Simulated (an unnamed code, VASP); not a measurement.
**Co: VASP beside the unnamed code**

INCAR

```
SYSTEM = Co
PREC = Accurate
ENCUT = 600
EDIFF = 1E-7
ISMEAR = 1
SIGMA = 0.1
LREAL = .FALSE.
LASPH = .TRUE.
NELM = 120
ALGO = Normal
ISIF = 3
LWAVE = .FALSE.
LCHARG = .FALSE.
GGA = PS
IBRION = 2
NSW = 60
EDIFFG = -0.005
GGA_COMPAT = .FALSE.
NELMIN = 4
```

The input KPOINTS:

```
regular mesh
0
G
  25 25 13
  0 0 0
```

POSCAR

```
Co
1.0
    2.5100000000      0.0000000000      0.0000000000
   -1.2550000000      2.1737237630      0.0000000000
    0.0000000000      0.0000000000      4.0712200000
Co
2
Direct
    0.0000000000      0.0000000000      0.0000000000
    0.3333333333      0.6666666667      0.5000000000
```

Input for the unnamed code:

```yaml
crystal:
  lattice:
    - [2.51, 0.0, 0.0]
    - [-1.255, 2.173723763, 0.0]
    - [0.0, 0.0, 4.07122]
  atoms:
    - { symbol: Co, position: [0.0, 0.0, 0.0] }
    - { symbol: Co, position: [0.3333333333, 0.6666666667, 0.5] }
kpoints:
  mp_grid: { grid: [25, 25, 13] }
scf:
  occupations: { method: cold, width: 0.1 }
hamiltonian:
  xc: pbesol
  pseudopotentials: { kind: paw, paw: { folder: soft_1 } }
output:
  forces: true
  stress: true
  populations: false
relax:
  f_tol: 0.005
  max_steps: 40
  cell: {}
```

Alike in both runs: task relaxation of cell and atoms; functional PBEsol; k mesh 25 × 25 × 13; no spin polarisation.

|  | VASP | unnamed code |
| --- | --- | --- |
| version | VASP 6.6.1 | unnamed code |
| potentials or method | VASP PAW PBE potentials, release 64 (Co) | plane-wave PAW, scalar-relativistic |
| plane-wave cutoff (eV) | 600 | 420 |
| occupations | methfessel-paxton of order 1, width 0.1 eV | cold, width 0.1 eV |
| valence electrons in the cell | 18 | 34 |

VASP gave:

```
relaxed volume (Å³/atom)                                                      : 9.86
relaxed length of the cell vector where the two differ most in proportion (Å) : 3.899
```

What did the unnamed code give for the same quantities?

Relaxed volume (Å³/atom): 9.90; relaxed length of the cell vector where the two differ most in proportion (Å): 3.905.

VASP's potentials were made for PBE, not for PBEsol, and the unnamed code warns of the same on its side. VASP's potentials hold 18 valence electrons a cell and the unnamed code's 34, so a difference there can come from the potentials and not from the codes.

Cost of the runs:

- unnamed code: 40 s of wall time on 2 threads of an Intel Xeon at 2.3 GHz, started by `dft run input.yaml --threads 2 --pin off --max-ram 4096MiB --backend cpu --events-out ev --progress --plain --runs-dir out`.

Each run was timed once on a host shared with other jobs, which can slow it. The unnamed code's time covers its whole relaxation, of 8 steps. The unnamed code was a development build. These times show the scale of the cost.
